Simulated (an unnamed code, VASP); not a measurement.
Two plane-wave programs on AlAs2Os2

```
Al As Os
1.0
    -1.98091    1.98091    5.19743
     1.98091   -1.98091    5.19743
     1.98091    1.98091   -5.19743
Al As Os
1 2 2
Direct
  0.00000 0.00000 0.00000
  0.25000 0.75000 0.50000
  0.75000 0.25000 0.50000
  0.62600 0.62600 0.00000
  0.37400 0.37400 0.00000
```

Alike in both runs: task relaxation of cell and atoms; functional PBE; k mesh 6 × 6 × 6; occupations gaussian, width 0.1 eV; no spin polarisation.

|  | VASP | unnamed code |
| --- | --- | --- |
| version | VASP 6.6.1 | unnamed code |
| potentials or method | VASP PAW PBE potentials, release 64 (Al, As, Os) | scalar-relativistic, plane waves, PAW |
| plane-wave cutoff (eV) | 600 | 420 |
| valence electrons in the cell | 29 | 65 |

The unnamed code gave:

| Item | Value |
| --- | --- |
| gap on the k mesh at the Fermi level, each at its own relaxed structure (eV) | none |
| relaxed volume (Å³/atom) | 17.06 |
| relaxed length of the cell vector where the two differ most in proportion (Å) | 6.405 |

What did VASP give for the same quantities?

gap on the k mesh at the Fermi level, each at its own relaxed structure (eV): none; relaxed volume (Å³/atom): 17.07; relaxed length of the cell vector where the two differ most in proportion (Å): 6.413.

A gap of «none» marks a metal or a gap that the smearing closes. VASP's potentials hold 29 valence electrons a cell and the unnamed code's 65, so a difference there can come from the potentials and not from the codes.

The k mesh is coarse, so the values compare programs but aren't converged. Spin-orbit coupling is off throughout.

How long it took:

|  | VASP | unnamed code |
| --- | --- | --- |
| wall time | not given | 20 s |
| run on | 1 core | 1 thread |
| processor | Intel Xeon Platinum 8259CL (Skylake/Cascade Lake) | Intel Xeon 6975P-C (Granite Rapids) |
| launch command | `mpirun -np 1 vasp_std > vasp.out` | `dft run input.yaml --threads 1 --pin off --max-ram 2560MiB --backend cpu --events-out ev --progress --plain --runs-dir out` |

Each run was timed once on a shared host, so it is rough. The unnamed code's time covers its whole relaxation, of 7 steps. The unnamed code was a development build.
